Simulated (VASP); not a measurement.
Set up this calculation in VASP 6.6.1, as the native input.

| Quantity | Value |
| --- | --- |
| Task | single point |
| Functional | PBE |
| Potentials or basis | VASP PAW PBE potentials, release 64 (Ga_d, Bi_d, Se) |
| Cutoff | 500 eV |
| k mesh | 2 × 3 × 2 |
| Occupations | gaussian, width 0.15 eV |
| Spin | no spin polarisation |
| Dipole correction | no |
| Further INCAR settings | ALGO = Normal; EDIFF = 1e-06; NBANDS = 35 |

The structure of GaBiSe4 lies in POSCAR:

```
GaBiSe4
1.0
    5.9737882865      0.0000000000     -0.0013985054
    0.0000000000      4.1303266381      0.0000000000
   -0.0105972978      0.0000000000      6.4095861948
Ga Bi Se
1 1 4
Direct
    0.5000000000      0.5000000000      0.5000000000
    0.0000000000      0.0000000000      0.0000000000
    0.6760046437      0.5000000000      0.8835362707
    0.3239953563      0.5000000000      0.1164637293
    0.2262692618      0.0000000000      0.5685069524
    0.7737307382      0.0000000000      0.4314930476
```

The cell was generated, and may not be a known phase.

These files were run (other wordings do the same):

INCAR

```
SYSTEM = GaBiSe4
PREC = Accurate ; ENCUT = 500
EDIFF = 1E-6 ; ISMEAR = 0
SIGMA = 0.15 ; LREAL = .FALSE.
LASPH = .TRUE. ; NELM = 120
ALGO = Normal ; ISIF = 2
LWAVE = .FALSE. ; LCHARG = .FALSE.
GGA = PE ; NBANDS = 35
GGA_COMPAT = .FALSE.
```

KPOINTS

```
Automatic mesh
0
G
  2 3 2
  0 0 0
```

Potentials or basis: VASP PAW PBE potentials, release 64 (Ga_d, Bi_d, Se).

Launch:

```sh
$ cat potpaw_PBE.64/Ga_d/POTCAR potpaw_PBE.64/Bi_d/POTCAR potpaw_PBE.64/Se/POTCAR > POTCAR
$ mpirun -np 1 vasp_std > vasp.out
```

Results of the run:

- Pressure: 0.0 GPa
- Largest force: 0.057 eV/Å
- Band gap on the k mesh: zero (bands 26 and 27 overlap by 0.17 eV)

Caveat: the k points lie up to 0.53 Å⁻¹ apart; spin-orbit coupling is left out, which moves the levels of the heavy elements.

Run time: 58 s on 1 thread of Intel(R) Xeon(R) Processor (Emerald Rapids), on a shared host, peak memory 0.26 GiB.
